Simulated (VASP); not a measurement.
The system is MnB6.

```
Mn B
1.0
    -0.07964   -0.04665    3.57297
    -2.96947    2.39742    0.00559
    -2.92207   -2.34005    0.06926
Mn B
1 6
Direct
  0.98068 0.99066 0.03876
  0.75436 0.57467 0.92796
  0.22842 0.11499 0.42527
  0.26441 0.44421 0.09662
  0.77679 0.91277 0.54685
  0.50421 0.77262 0.18827
  0.49113 0.19007 0.77628
```

```yaml
Program: VASP 6.6.1
Task: relaxation of cell and atoms
Functional: PBE
Potentials_or_basis: VASP PAW PBE potentials, release 64 (Mn_pv, B)
Cutoff: 600 eV
k_mesh: 6 × 6 × 6
Occupations: gaussian, width 0.2 eV
Spin: no spin polarisation
```

At the start: pressure 24.9 GPa; volume 7.12 Å³/atom.

Problem. How do energy, volume and symmetry change on relaxing?

Solution. Over 15 steps the energy falls by 267.9 meV/atom and the volume is 7.43 Å³/atom (+4.4 %); space group P1 (No. 1, to 0.1 Å) before, C2/m (No. 12, to 0.1 Å).

The path:
```
step  energy change (eV)  largest force (eV/Å)  pressure (GPa)  volume (Å³)
   1              0.0000                5.3691           24.91        49.83
   2             -0.9463                2.3267          -20.65        58.16
   3             -1.6221                1.6020           -9.67        54.21
   4             -1.6229                1.5985           -9.31        54.12
   5             -1.8042                0.8876            3.77        51.64
   6             -1.8269                0.5544            0.11        52.22
   7             -1.8624                0.2636            0.22        52.07
   8             -1.8649                0.3093            0.27        52.02
   9             -1.8718                0.2003           -0.12        52.06
  10             -1.8718                0.2038           -0.11        52.06
  11             -1.8743                0.0605            0.00        52.04
  12             -1.8743                0.0606            0.03        52.04
  13             -1.8748                0.0396           -0.08        52.05
  14             -1.8748                0.0374           -0.13        52.05
  15             -1.8750                0.0192            0.11        52.01
```

Final structure:
```yaml
crystal:
  lattice:
    - [-0.03450, -0.00064, 3.60201]
    - [-2.95470, 2.44394, -0.00056]
    - [-2.95432, -2.44306, 0.00011]
  atoms:
    - { symbol: Mn, position: [0.99998, 0.00000, 0.00023] }
    - { symbol: B, position: [0.75307, 0.53774, 0.92183] }
    - { symbol: B, position: [0.24716, 0.07788, 0.46240] }
    - { symbol: B, position: [0.24681, 0.46228, 0.07810] }
    - { symbol: B, position: [0.75314, 0.92226, 0.53740] }
    - { symbol: B, position: [0.49989, 0.78631, 0.21360] }
    - { symbol: B, position: [0.49994, 0.21352, 0.78645] }
```

Caveat: the run has no spin polarisation.

Timing: the PBE cell relaxation behind this (7 atoms in its input) took 8.8 min (wall time) on one MPI rank of AMD EPYC 9R45 (Zen 5). Launch command: `mpirun -np 1 vasp_std > vasp.out`. The host was shared, so the time is rough.
